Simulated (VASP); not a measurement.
Crystal: TaW2N4.

```
Ta W N
1.0
     2.95870    0.00000    0.00000
    -1.47935    2.56231    0.00000
     0.00000    0.00000   11.16117
Ta W N
1 2 4
Direct
  0.33333 0.66667 0.53548
  0.33333 0.66667 0.75868
  0.00000 0.00000 0.24200
  0.33333 0.66667 0.36428
  0.00000 0.00000 0.63224
  0.00000 0.00000 0.87729
  0.33333 0.66667 0.12403
```

The cell was generated, and may not be a known phase.

* Program: VASP 6.6.1
* Task: relaxation of cell and atoms
* Functional: PBE
* Potentials or basis: VASP PAW PBE potentials, release 64 (Ta_pv, W_sv, N)
* Cutoff: 600 eV
* k mesh: 5 × 5 × 1
* Occupations: gaussian, width 0.15 eV
* Spin: no spin polarisation

At the start: pressure 7.6 GPa; volume 12.09 Å³/atom.

Question: Where does the relaxation end?

Answer: Over 13 steps the energy falls by 433.8 meV/atom and the volume is 12.36 Å³/atom (+2.3 %); space group P3m1 (No. 156, to 0.1 Å) before and after.

The path:
| step | energy change (eV) | largest force (eV/Å) | pressure (GPa) | volume (Å³) |
| --- | --- | --- | --- | --- |
| 1 | 0.0000 | 9.9703 | 7.61 | 84.61 |
| 2 | -0.2059 | 8.7902 | 5.25 | 91.77 |
| 3 | -2.5235 | 4.4415 | -3.54 | 87.89 |
| 4 | -2.5291 | 4.3850 | -3.53 | 87.76 |
| 5 | -2.6562 | 3.1562 | 8.56 | 85.70 |
| 6 | -2.9290 | 1.7538 | 0.87 | 86.67 |
| 7 | -3.0011 | 0.9254 | -1.75 | 87.11 |
| 8 | -3.0191 | 0.4944 | -1.15 | 86.98 |
| 9 | -3.0322 | 0.2542 | 1.29 | 86.18 |
| 10 | -3.0328 | 0.2331 | 0.84 | 86.32 |
| 11 | -3.0350 | 0.2112 | -0.67 | 86.73 |
| 12 | -3.0357 | 0.1247 | -0.19 | 86.59 |
| 13 | -3.0366 | 0.0417 | 0.09 | 86.55 |

Final structure:
```
Ta W N
1.0
     2.93808    0.00000    0.00000
    -1.46904    2.54445    0.00000
     0.00000    0.00000   11.57788
Ta W N
1 2 4
Direct
  0.33333 0.66667 0.51816
  0.33333 0.66667 0.77629
  0.00000 0.00000 0.23431
  0.33333 0.66667 0.34623
  0.00000 0.00000 0.64943
  0.00000 0.00000 0.87069
  0.33333 0.66667 0.13889
```

Caveat: the k points lie up to 0.54 Å⁻¹ apart in the final cell, too coarse for converged energies and pressures of a metal; an odd number of electrons without spin polarisation forces a metal; a magnetic or distorted state may lie lower; the relaxation stopped at a loose force limit of 0.08 eV/Å, so its end isn't a converged minimum.

The PBE cell relaxation behind this (7 atoms in its input) took 5.1 min on one MPI rank of Intel Xeon 8481C. Command: `mpirun -np 1 vasp_std > vasp.out`. The host was shared with other jobs.
